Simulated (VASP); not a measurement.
Input of a VASP 6.6.1 run:

The input POSCAR:

```
LiH16ClO8
1.0
    6.1019610000      0.0000000000      0.0000000000
    0.0000000000      6.1019610000      0.0000000000
    0.0000000000      0.0000000000      6.1019610000
O H Li Cl
8 16 1 1
Direct
    0.6548714421      0.5294035803      0.6579196426
    0.2688316100      0.8507920650      0.2468714566
    1.0666243196      0.2160453008      0.2477400298
    0.5053129641      0.4426937504      0.2508046184
    0.7407454751      0.9772432174      0.5737499797
   -0.0359720424      0.2600967132      0.8227027344
    0.2185035270      0.6775526753      0.6465790260
    0.4063283918      0.1753206879      0.8967772819
    0.5228974751      0.5991024853      0.6929247827
    0.6297647592      0.4581150224      0.5145886708
    0.1195845073      0.8278158448      0.1832197879
    0.3637846915      0.8906481048      0.1225999314
    1.1810629403      0.1020491609      0.2013451086
    0.9799636543      0.2295983209      0.1192895202
    0.4735362943      0.3409395766      0.1401188896
    0.6293058904      0.5336645056      0.1894472941
    0.7818634042      1.0418454002      0.4272888666
    0.7712274792      0.8229977216      0.5757657251
   -0.1262544943      0.3833685597      0.8131484288
   -0.1075719756      0.1398239025      0.7437772873
    0.2420041688      0.8253903950      0.6235536412
    0.1111937621      0.6429572395      0.7491198321
    0.2650787181      0.2316304545      0.8673277328
    0.5151294805      0.1616201742      0.7880745223
    0.2087197870      0.4957914349      0.3492156046
    0.8334861531      0.7232429050      1.0757033681
```

Contents of INCAR.step1:

```
PREC = Accurate
ENCUT = 720
ISMEAR = -1
SIGMA = 0.05
LREAL = False
LASPH = True
NELM = 120
NBANDS = 56
GGA = PE
ALGO = Normal
EDIFF = 1E-5
LWAVE = True
LCHARG = False
GGA_COMPAT = False
```

INCAR.step2

```
PREC = Accurate
ENCUT = 720
EDIFF = 1E-6
ISMEAR = -1
SIGMA = 0.05
LREAL = False
LASPH = True
NELM = 120
ALGO = Normal
ISIF = 2
LWAVE = False
LCHARG = False
METAGGA = R2SCAN
LMIXTAU = True
IVDW = 12
VDW_S6 = 1.0
VDW_S8 = 0.78981345
VDW_A1 = 0.49484001
VDW_A2 = 5.73083694
NBANDS = 56
ISTART = 1
GGA_COMPAT = False
```

Contents of KPOINTS:

```
regular mesh
0
Gamma
  1 1 1
```

Potentials or basis: VASP PAW PBE potentials, release 64 (O, H, Li_sv, Cl).

Launch:

```sh
$ cat potpaw_PBE.64/O/POTCAR potpaw_PBE.64/H/POTCAR potpaw_PBE.64/Li_sv/POTCAR potpaw_PBE.64/Cl/POTCAR > POTCAR
$ cp INCAR.step1 INCAR
$ mpirun -np 1 vasp_gam > vasp.out
$ cp INCAR.step2 INCAR
$ mpirun -np 1 vasp_gam > vasp.out
```

Question: Estimate the dispersion energy per atom.

Answer: -0.026 eV.

Question: What does it give for the pressure?

Answer: 3.1 GPa.

Question: What does it give for the largest force?

Answer: 3.335 eV/Å.

Stress tensor (GPa, compression positive):
```
 2.97 -1.49  0.89
-1.49  4.23  0.24
 0.89  0.24  2.07
```

Caveat: the k points lie up to 1.03 Å⁻¹ apart, too coarse for converged energies, forces and pressures; the PAW data sets were made with another functional, which shifts forces and pressure a little.

The r2SCAN+D3(BJ) single point behind this (26 atoms in its input) took 2.7 min on one MPI rank of Intel Xeon (Emerald Rapids). The host was shared with other jobs.
